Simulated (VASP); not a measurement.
# Mg (Im-3m) in VASP: notebook

The runs below take Mg through single point, with PBEsol.

Program: VASP 6.6.1. These are calculated values, not measurements. Logs are shortened: lines on timing, memory, paths and dates and some standing lists are left out, and cuts for length are marked.

**1. The cell of the first run**

The structure is cubic, space group Im-3m (No. 229). Conventional cell: a = 3.459 Å, b = 3.459 Å, c = 3.459 Å, α = 90.00°, β = 90.00°, γ = 90.00°. Within 3.9 Å of Mg (site symmetry m-3m) lie 14 Mg at 3.00 to 3.46 Å.

This isn't the form of Mg at room conditions, which is hcp.

**2. Single point, PBEsol (20.69 Å³/atom)**

The input, INCAR:

```
PREC = Accurate
ENCUT = 600
EDIFF = 1E-6
ISMEAR = 0
SIGMA = 0.05
LREAL = F
LASPH = T
NELM = 120
ALGO = Normal
ISIF = 2
LWAVE = F
LCHARG = F
GGA = PS
NBANDS = 7
GGA_COMPAT = F
```

The input, KPOINTS:

```
regular mesh
0
Gamma
  18 18 18
```

The input, POSCAR:

```
Mg
1.0
   -1.7295517125      1.7295517125      1.7295517125
    1.7295517125     -1.7295517125      1.7295517125
    1.7295517125      1.7295517125     -1.7295517125
Mg
1
Direct
    0.0000000000      0.0000000000      0.0000000000
```

Potentials or basis: VASP PAW PBE potentials, release 64 (Mg).

On the command line:

```bash
cat potpaw_PBE.64/Mg/POTCAR > POTCAR
mpirun -np 1 vasp_std > vasp.out
```

OUTCAR:

```text
PREC = Accurate
   ENCUT = 600
   EDIFF = 1E-6
   ISMEAR = 0
   LREAL = F
   LASPH = T
   NELM = 120
   ISIF = 2
   GGA = PS

 ion  position               nearest neighbor table
   1  0.000  0.000  0.000-

  LATTYP: Found a body centered cubic cell.
 ALAT       =     3.4591034250

  Lattice vectors:

 A1 = (  -1.7295517125,   1.7295517125,   1.7295517125)
 A2 = (   1.7295517125,  -1.7295517125,   1.7295517125)
 A3 = (   1.7295517125,   1.7295517125,  -1.7295517125)

Analysis of symmetry for initial positions (statically):
=====================================================================
 Subroutine PRICEL returns:
 Original cell was already a primitive cell.

 Routine SETGRP: Setting up the symmetry group for a
 body centered cubic supercell.

 Subroutine GETGRP returns: Found 48 space group operations
 (whereof 48 operations were pure point group operations)
 out of a pool of 48 trial point group operations.

The static configuration has the point symmetry O_h .

Analysis of symmetry for dynamics (positions and initial velocities):
=====================================================================
 Subroutine PRICEL returns:
 Original cell was already a primitive cell.

 Routine SETGRP: Setting up the symmetry group for a
 body centered cubic supercell.

 Subroutine GETGRP returns: Found 48 space group operations
 (whereof 48 operations were pure point group operations)
 out of a pool of 48 trial point group operations.

The dynamic configuration has the point symmetry O_h .

 Subroutine INISYM returns: Found 48 space group operations
 (whereof 48 operations are pure point group operations),
 and found     1 'primitive' translations

----------------------------------------------------------------------------------------

                                     Primitive cell

  volume of cell :      20.6948

  direct lattice vectors                    reciprocal lattice vectors
    -1.729551712  1.729551712  1.729551712     0.000000000  0.289092252  0.289092252
     1.729551712 -1.729551712  1.729551712     0.289092252  0.000000000  0.289092252
     1.729551712  1.729551712 -1.729551712     0.289092252  0.289092252  0.000000000

  length of vectors
     2.995671440  2.995671440  2.995671440     0.408838184  0.408838184  0.408838184

  position of ions in fractional coordinates (direct lattice)
     0.000000000  0.000000000  0.000000000

  ion indices of the primitive-cell ions
   primitive index   ion index
                 1           1

----------------------------------------------------------------------------------------

 KPOINTS: regular mesh

Automatic generation of k-mesh.
 Grid dimensions read from file:
 generate k-points for:   18   18   18

 Generating k-lattice:

  Cartesian coordinates                     Fractional coordinates (reciprocal lattice)
     0.000000000  0.016060681  0.016060681     0.055555556  0.000000000  0.000000000
     0.016060681  0.000000000  0.016060681     0.000000000  0.055555556  0.000000000
     0.016060681  0.016060681  0.000000000     0.000000000  0.000000000  0.055555556

  Length of vectors
     0.022713232  0.022713232  0.022713232

  Shift w.r.t. Gamma in fractional coordinates (k-lattice)
     0.000000000  0.000000000  0.000000000

 Subroutine IBZKPT returns following result:
 ===========================================

 Found    195 irreducible k-points:

 Following reciprocal coordinates:
            Coordinates               Weight
  0.000000  0.000000  0.000000      1.000000
  0.055556  0.000000  0.000000     12.000000
  0.111111  0.000000  0.000000     12.000000
  0.166667  0.000000  0.000000     12.000000
  0.222222  0.000000  0.000000     12.000000
  0.277778  0.000000  0.000000     12.000000
[... 16 lines left out ...]
  0.333333  0.111111  0.000000     48.000000
  0.388889  0.111111 -0.000000     48.000000
 [... further k-points ...]
   k-points           NKPTS =    195   k-points in BZ     NKDIM =    195   number of bands    NBANDS=      7
   number of dos      NEDOS =    301   number of ions     NIONS =      1
   total plane-waves  NPLWV =  13824
   dimension x,y,z NGX =    24 NGY =   24 NGZ =   24
   dimension x,y,z NGXF=    48 NGYF=   48 NGZF=   48
   ions per type =               1
   NGX,Y,Z   is equivalent  to a cutoff of  13.32, 13.32, 13.32 a.u.
   NGXF,Y,Z  is equivalent  to a cutoff of  26.64, 26.64, 26.64 a.u.
 SYSTEM =  unknown system
   PREC   = accura    normal or accurate (medium, high low for compatibility)
   ISTART =      0    job   : 0-new  1-cont  2-samecut
   ICHARG =      2    charge: 1-file 2-atom 10-const
   ISPIN  =      1    spin polarized calculation?
   LNONCOLLINEAR =      F non collinear calculations
   LSORBIT =      F    spin-orbit coupling
   LASPH  =      T    aspherical Exc in radial PAW
   ENCUT  =  600.0 eV  44.10 Ry    6.64 a.u.   5.98  5.98  5.98*2*pi/ulx,y,z
   NELM   =    120;   NELMIN=  2; NELMDL= -5     # of ELM steps
   EDIFF  = 0.1E-05   stopping-criterion for ELM
   LREAL  =      F    real-space projection
   EDIFFG = 0.1E-04   stopping-criterion for IOM
   NSW    =      0    number of steps for IOM
   IBRION =     -1    ionic relax: 0-MD 1-quasi-New 2-CG
   NFREE  =      0    steps in history (QN), initial steepest desc. (CG)
   ISIF   =      2    stress and relaxation
   ISYM   =      2    0-nonsym 1-usesym 2-fastsym
   POTIM  = 0.5000    time-step for ionic-motion
   TEBEG  =    0.0;   TEEND  =   0.0 temperature during run
   PSTRESS=    0.0 pullay stress
   NELECT =       2.0000    total number of electrons
   NUPDOWN=      -1.0000    fix difference up-down
   EMIN   =  10.00;   EMAX   =-10.00  energy-range for DOS
   EFERMI =   0.00;   METHOD = LEGACY
   ISMEAR =     0;   SIGMA  =   0.05  broadening in eV -4-tet -1-fermi 0-gaus
   EFERMI_NEDOS =   21; number of points for ismear=-14 and -15
   IALGO  =     38    algorithm
   IMIX   =      4    mixing-type and parameters
     AMIX     =   0.40;   BMIX     =  1.00
     AMIX_MAG =   1.60;   BMIX_MAG =  1.00
  volume/ion in A,a.u.               =      20.69       139.66
  Fermi-wavevector in a.u.,A,eV,Ry     =   0.751273  1.419701  7.679285  0.564412
  Thomas-Fermi vector in A             =   1.848217
   LORBIT       =      0    0 simple, 1 ext, 2 COOP (PROOUT), +10 PAW based schemes
   GGA     = PS    functional components
   LHFCALC =     F    Hartree Fock is set to
   AEXX    =    0.0000 exact exchange contribution
   IVDW    =     0    specifies the selected vdW correction
   LEPSILON=     F    determine dielectric tensor
   LRPA    =     F    only Hartree local field effects (RPA)
 non-spin polarized calculation
 Gauss-broadening in eV      SIGMA  =   0.05
  energy-cutoff  :      600.00
  volume of cell :       20.69
 maximum number of plane-waves:       712
   NGX = 11   NGY = 11   NGZ = 11

 number of electron       2.0000000 magnetization

 Free energy of the ion-electron system (eV)
  ---------------------------------------------------
  ext. energy  EPLUGINS =         0.00000000
  ---------------------------------------------------
  free energy    TOTEN  =        -1.67735895 eV

  energy without entropy =       -1.67663697  energy(sigma->0) =       -1.67699796

 E-fermi :   3.1709     XC(G=0):  -8.8684

 val. band max:        3.1707205682   @ k =  -0.4444   0.5000   0.1111
 cond. band min:       3.1913135705   @ k =  -0.4444   0.4444   0.3333
 fundamental gap:      0.0205930022
 Fermi energy:         3.1708740515

 k-point     1 :       0.0000    0.0000    0.0000
  band No.  band energies     occupation
      1      -4.2313      2.00000
      2      16.8803      0.00000
      3      16.8803      0.00000
      4      16.8803      0.00000
      5      19.0191      0.00000
      6      19.0191      0.00000
      7      19.7247      0.00000

 k-point     2 :       0.0556    0.0000    0.0000
  band No.  band energies     occupation
      1      -4.1534      2.00000
      2      15.9918      0.00000
      3      16.4654      0.00000
      4      16.5685      0.00000
      5      18.2781      0.00000
      6      18.2902      0.00000
      7      19.8017      0.00000

 k-point     3 :       0.1111    0.0000    0.0000
  band No.  band energies     occupation
      1      -3.9202      2.00000
      2      14.0912      0.00000
      3      15.6362      0.00000
      4      15.9393      0.00000
      5      17.3179      0.00000
      6      17.8710      0.00000
      7      19.9212      0.00000

 k-point     4 :       0.1667    0.0000    0.0000
  band No.  band energies     occupation
      1      -3.5328      2.00000
      2      12.0606      0.00000
      3      14.7754      0.00000
      4      15.2851      0.00000
      5      16.4595      0.00000
      6      17.4685      0.00000
      7      20.2147      0.00000

 k-point     5 :       0.2222    0.0000    0.0000
  band No.  band energies     occupation
      1      -2.9934      2.00000
      2      10.0900      0.00000
      3      14.0006      0.00000
      4      14.6987      0.00000
      5      15.7289      0.00000
      6      17.0112      0.00000
      7      20.7072      0.00000
[... 161 lines left out ...]
 k-point    22 :       0.2778    0.1111    0.0000
  band No.  band energies     occupation
      1      -1.2456      2.00000
      2       6.6521      0.00000
      3      10.4812      0.00000
      4      13.2849      0.00000
      5      15.8632      0.00000
      6      18.2833      0.00000
      7      20.2484      0.00000

 k-point    23 :       0.3333    0.1111    0.0000
  band No.  band energies     occupation
      1      -0.2762      2.00000
      2       5.0354      0.00000
      3      10.1239      0.00000
      4      12.9680      0.00000
      5      15.5457      0.00000
      6      18.1302      0.00000
      7      20.8852      0.00000

 k-point    24 :       0.3889    0.1111   -0.0000
  band No.  band energies     occupation
      1       0.8147      2.00000
      2       3.5548      0.00000
      3       9.9098      0.00000
      4      12.7760      0.00000
      5      15.3507      0.00000
      6      18.0018      0.00000
      7      21.6393      0.00000

 [... further k-points ...]

------------------------ aborting loop because EDIFF is reached ----------------------------------------

  FORCE on cell =-STRESS in cart. coord.  units (eV):
  Direction    XX          YY          ZZ          XY          YZ          ZX
  --------------------------------------------------------------------------------------
  -------------------------------------------------------------------------------------
  Total        0.4632288      0.4632288      0.4632288     -0.0000000     -0.0000000      0.0000000
  in kB       35.8629083     35.8629083     35.8629083     -0.0000000     -0.0000000      0.0000000
  external PRESSURE =      35.8629083 kB  Pullay stress =       0.0000000 kB

 VOLUME and BASIS-vectors are now :
 -----------------------------------------------------------------------------
  energy-cutoff  :      600.00
  volume of cell :       20.69
      direct lattice vectors                 reciprocal lattice vectors
    -1.729551712  1.729551712  1.729551712     0.000000000  0.289092252  0.289092252
     1.729551712 -1.729551712  1.729551712     0.289092252  0.000000000  0.289092252
     1.729551712  1.729551712 -1.729551712     0.289092252  0.289092252  0.000000000

 POSITION                                       TOTAL-FORCE (eV/Angst)
 -----------------------------------------------------------------------------------
      0.00000      0.00000      0.00000         0.000000     -0.000000      0.000000
 -----------------------------------------------------------------------------------
    total drift:                                0.000000      0.000000      0.000000

  FREE ENERGIE OF THE ION-ELECTRON SYSTEM (eV)
  ---------------------------------------------------
  free  energy   TOTEN  =        -1.6773589520 eV

  energy  without entropy=       -1.6766369726  energy(sigma->0) =       -1.67699796
```

Run time: 13 s. Hardware: 1 thread of Intel Xeon 8481C, shared host; peak memory 0.16 GiB.

Results:

```yaml
Free_energy: -1.6774 eV
Pressure: 3.6 GPa
Band_gap_on_the_k_mesh: zero (bands 1 and 2 overlap by 4.92 eV)
```

Caveat: the cell stands under pressure; the PAW data sets were made with another functional, which shifts forces and pressure a little.

**3. Single point, PBEsol (16.20 Å³/atom)**

This run uses another cell than the first one, of 16.20 Å³/atom.

The input, INCAR:

```
SYSTEM = Mg
ALGO = Normal
EDIFF = 1E-6
ENCUT = 600
GGA = PS
GGA_COMPAT = .False.
ISIF = 2
ISMEAR = 0
LASPH = .True.
LCHARG = .True.
LELF = .True.
LREAL = .False.
LVHAR = .True.
LWAVE = .False.
NBANDS = 7
NELM = 120
PREC = Accurate
SIGMA = 0.05
```

The input, KPOINTS:

```
k-points
0
Gamma
  20 20 20
  0 0 0
```

The input, POSCAR:

```
Mg
1.0
   -1.5938536502      1.5938536502      1.5938536502
    1.5938536502     -1.5938536502      1.5938536502
    1.5938536502      1.5938536502     -1.5938536502
Mg
1
Direct
    0.0000000000      0.0000000000      0.0000000000
```

Potentials or basis: VASP PAW PBE potentials, release 64 (Mg).

On the command line:

```bash
cat potpaw_PBE.64/Mg/POTCAR > POTCAR
mpirun -np 1 vasp_std > vasp.out
```

Wall time 13 s (1 thread of Intel Xeon 8481C, shared host); peak memory 0.16 GiB.

Results (log left out):

- Free energy: -1.3538 eV
- Pressure: 23.1 GPa
- Band gap on the k mesh: zero (bands 1 and 2 overlap by 4.91 eV)

Levels at points of the mesh, in eV from the Fermi level:
| k point | band 1 | band 2 | band 3 | band 4 | band 5 | band 6 |
| --- | --- | --- | --- | --- | --- | --- |
| (0.00, 0.00, 0.00) | -8.69 | 15.43 | 15.43 | 15.43 | 17.87 | 17.87 |
| (0.50, 0.00, 0.00) | -2.10 | -0.99 | 9.83 | 12.36 | 12.63 | 14.73 |
| (0.50, 0.50, 0.50) | 3.93 | 3.93 | 4.98 | 4.98 | 4.98 | 11.81 |

Caveat: the cell stands under pressure; the PAW data sets were made with another functional, which shifts forces and pressure a little.

The gap in the log of VASP goes by the Fermi energy; the results here count the filled bands.